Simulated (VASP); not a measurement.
Tl2Se:

```
Tl Se
1.0
     4.05963    0.00000    0.00000
    -2.02982    3.51574    0.00000
     0.00000    0.00000    7.10322
Tl Se
2 1
Cartesian
  0.0000 0.0000 6.9032
  0.0000 2.3438 4.9302
  0.0000 0.0000 2.9254
```

The cell was generated, and may not be a known phase.

```yaml
Program: VASP 6.6.1
Task: relaxation of cell and atoms
Functional: PBE
Potentials_or_basis: VASP PAW PBE potentials, release 64 (Tl_d, Se)
Cutoff: 500 eV
k_mesh: 4 × 4 × 2
Occupations: gaussian, width 0.15 eV
Spin: no spin polarisation
```

At the start: pressure 1.0 GPa; volume 33.79 Å³/atom.

Task: How do energy, volume and symmetry change on relaxing?

Result: Over 13 steps the energy falls by 284.1 meV/atom and the volume is 38.99 Å³/atom (+15.4 %); space group P3m1 (No. 156, to 0.1 Å) before and after.

The path:
```
step  energy change (eV)  largest force (eV/Å)  pressure (GPa)  volume (Å³)
   1              0.0000                2.2581            0.98       101.38
   2             -0.4039                1.7921            0.38       104.37
   3             -0.7705                0.2660            1.70       112.96
   4             -0.7880                0.0274            1.40       111.77
   5             -0.8255                0.1726           -0.44       120.86
   6             -0.8276                0.1464           -0.13       118.99
   7             -0.8313                0.1423           -0.09       118.55
   8             -0.8401                0.1364            0.03       117.19
   9             -0.8427                0.2148            0.45       114.40
  10             -0.8448                0.1803            0.23       115.63
  11             -0.8480                0.1302            0.12       116.12
  12             -0.8509                0.0771           -0.09       117.16
  13             -0.8523                0.0448            0.05       116.98
```

Final structure:
```xyz
3
Lattice="4.3464 0.0000 0.0000 -2.1732 3.7641 0.0000 0.0000 0.0000 7.1502" Properties=species:S:1:pos:R:3 pbc="T T T"
Tl    4.3464    0.0000    0.1679
Tl    0.0000    2.5094    4.4948
Se    0.0000    0.0000    3.0434
```

Caveat: the k points lie up to 0.44 Å⁻¹ apart in the final cell; the volume moved by over 15 % at a fixed basis, so the end points are rough; the relaxation stopped at a loose force limit of 0.08 eV/Å, so its end isn't a converged minimum.

Timing: the PBE cell relaxation behind this (3 atoms in its input) took 4.9 min of wall time on one MPI rank of Intel Xeon 8481C. The command was `mpirun -np 1 vasp_std > vasp.out`. The host was shared with other jobs, which can slow a run.
